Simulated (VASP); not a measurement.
# CrCuO2: single point with PBE

CrCuO2:

```
Cr Cu O
1.0
     1.38753    0.80109    6.15537
    -1.38753    0.80109    6.15537
     0.00000   -1.60218    6.15537
Cr Cu O
1 1 2
Direct
  0.50000 0.50000 0.50000
  0.00000 0.00000 0.00000
  0.10355 0.10355 0.10355
  0.89645 0.89645 0.89645
```

```json
{
 "Program": "VASP 6.6.1",
 "Task": "single point",
 "Functional": "PBE",
 "Potentials or basis": "VASP PAW PBE potentials, release 64 (Cr_pv, Cu, O)",
 "Cutoff": "600 eV",
 "k mesh": "14 × 14 × 14",
 "Occupations": "gaussian, width 0.05 eV",
 "Spin": "no spin polarisation"
}
```

The pressure is -5.5 GPa and the band gap on the k mesh is zero (an odd number of electrons rules out a gap without spin polarisation).

Stress tensor (GPa, compression positive):
```
-5.53  0.00  0.00
 0.00 -5.53  0.00
 0.00  0.00 -5.30
```

Levels at points of the mesh, in eV from the Fermi level:
```
           k point  band 14  band 15  band 16  band 17  band 18  band 19  band 20  band 21
(0.00, 0.00, 0.00)    -2.61    -2.13    -2.13    -1.27    -0.58    -0.58     1.88     2.39
(0.50, 0.00, 0.00)    -1.83    -1.75    -1.50    -0.93     0.53     0.86     2.11     2.54
(0.50, 0.50, 0.00)    -2.16    -1.79    -1.75    -0.65     0.53     0.96     2.24     2.56
(0.50, 0.50, 0.50)    -2.60    -1.53    -1.53    -0.60    -0.60    -0.22     2.21     2.26
```

Run time: 14 min on 1 thread of Intel(R) Xeon(R) 6975P-C (Granite Rapids), with other jobs on the host, peak memory 0.65 GiB.

Caveat: the cell stands under tension; an odd number of electrons without spin polarisation forces a metal; a magnetic or distorted state may lie lower; the run has no spin polarisation; semilocal functionals often make such compounds metallic where correlation or magnetic order opens a gap, which also shifts bond lengths. Spin polarisation is off, so any magnetic state and its effect on volume and gap are missing.
